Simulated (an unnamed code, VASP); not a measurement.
**SiO2 in VASP and in the unnamed code**

```
CELL_PARAMETERS angstrom
4.86645 0.00000 0.00000
-2.43322 4.21447 0.00000
0.00000 0.00000 5.36559
ATOMIC_POSITIONS crystal
Si 0.46467 0.00000 0.66667
Si 0.00000 0.46467 0.33333
Si 0.53533 0.53533 0.00000
O 0.41108 0.27627 0.77867
O 0.27627 0.41108 0.22133
O 0.72373 0.13481 0.44534
O 0.58892 0.86519 0.88799
O 0.86519 0.58892 0.11201
O 0.13481 0.72373 0.55466
```

Alike in both runs: functional LDA; k mesh 6 × 6 × 4; occupations gaussian, width 0.02 eV; no spin polarisation.

The unnamed code relaxed the structure, and its values are those at the end. VASP's run is a single point on that final structure, the one shown.

|  | VASP | unnamed code |
| --- | --- | --- |
| version | VASP 6.6.1 | unnamed code |
| potentials or method | VASP PAW LDA potentials, release 64 (Si, O), cutoff 600 eV | scalar-relativistic, plane waves, PAW |
| valence electrons in the cell | 48 | 48 |

|  | VASP | unnamed code | unnamed code less VASP |
| --- | --- | --- | --- |
| gap on the k mesh at the Fermi level (eV) | 5.83 | 5.83 | 0.000 |
| least direct gap on the mesh (eV) | 6.12 | 6.12 | -0.005 |
| pressure (GPa) | 0.2 | 0.0 | -0.24 |
| rms of the force components (eV/Å) | 0.010 | 0.000 | -0.0091 |

The unnamed code warns that its potentials were made for another functional, while VASP's fit it. LDA's correlation is that of Perdew and Zunger in VASP and of Perdew and Wang (1992) in the unnamed code.

Time and hardware:

|  | VASP | unnamed code |
| --- | --- | --- |
| wall time | not given | 9.2 s |
| run on | 1 core | 8 threads |
| processor | Intel Xeon 8259CL | Intel Xeon 6975P-C (Granite Rapids) |
| launch command | `mpirun -np 1 vasp_std > vasp.out` | `dft run input.yaml --threads 8 --pin off --max-ram 24576MiB --backend cpu --events-out ev --progress --plain --runs-dir out` |

Each run was timed once on a shared host, so it is rough. The unnamed code's time covers its whole relaxation, of 12 steps. The unnamed code was a development build.
